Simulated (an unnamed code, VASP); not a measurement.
**Hf3S5: VASP beside the unnamed code**

```xyz
8
Lattice="5.6889 -2.5645 -0.0579 5.6889 2.5645 -0.0579 -5.7465 0.0000 5.7790" Properties=species:S:1:pos:R:3 pbc="T T T"
Hf    0.0000    0.0000    0.0000
Hf    1.1307    0.0000    3.4507
Hf    4.5007    0.0000    2.2124
S     6.8340    0.0000    3.3529
S    -1.2026    0.0000    2.3103
S     5.6889    0.0000   -0.0579
S     3.4078    0.0000    4.5022
S     2.2235    0.0000    1.1610
```

Change from the starting cell: built by hand: vacancy-ordered rocksalt, Ti4O5-derived (C2/m, No. 12).

Alike in both runs: functional PBE; k mesh 4 × 4 × 3; occupations gaussian, width 0.2 eV; no spin polarisation.

The unnamed code relaxed the structure, and its values are those at the end. VASP's run is a single point on that final structure, the one shown.

|  | VASP | unnamed code |
| --- | --- | --- |
| version | VASP 6.6.1 | unnamed code |
| potentials or method | VASP PAW PBE potentials, release 64 (Hf_pv, S) | scalar-relativistic, plane waves, PAW |
| plane-wave cutoff (eV) | 520 | 420 |
| valence electrons in the cell | 60 | 108 |

|  | VASP | unnamed code | unnamed code less VASP |
| --- | --- | --- | --- |
| gap on the k mesh at the Fermi level (eV) | none | none | - |
| pressure (GPa) | -0.8 | -0.2 | +0.62 |
| rms of the force components (eV/Å) | 0.031 | 0.030 | -0.0012 |

A gap of «none» marks a metal or a gap that the smearing closes. VASP's potentials hold 60 valence electrons a cell and the unnamed code's 108, so a difference there can come from the potentials and not from the codes.

The k mesh is coarse, so the values compare programs but aren't converged. Spin-orbit coupling is off throughout.

Run times:

- unnamed code: 55 s of wall time on 1 thread of an Arm Neoverse V2, started by `dft run input.yaml --threads 1 --pin off --max-ram 2560MiB --backend cpu --events-out ev --progress --plain --runs-dir out`.

Each run was timed once on a host shared with other jobs, which can slow it. The unnamed code's time covers its whole relaxation, of 4 steps. The unnamed code was a development build.
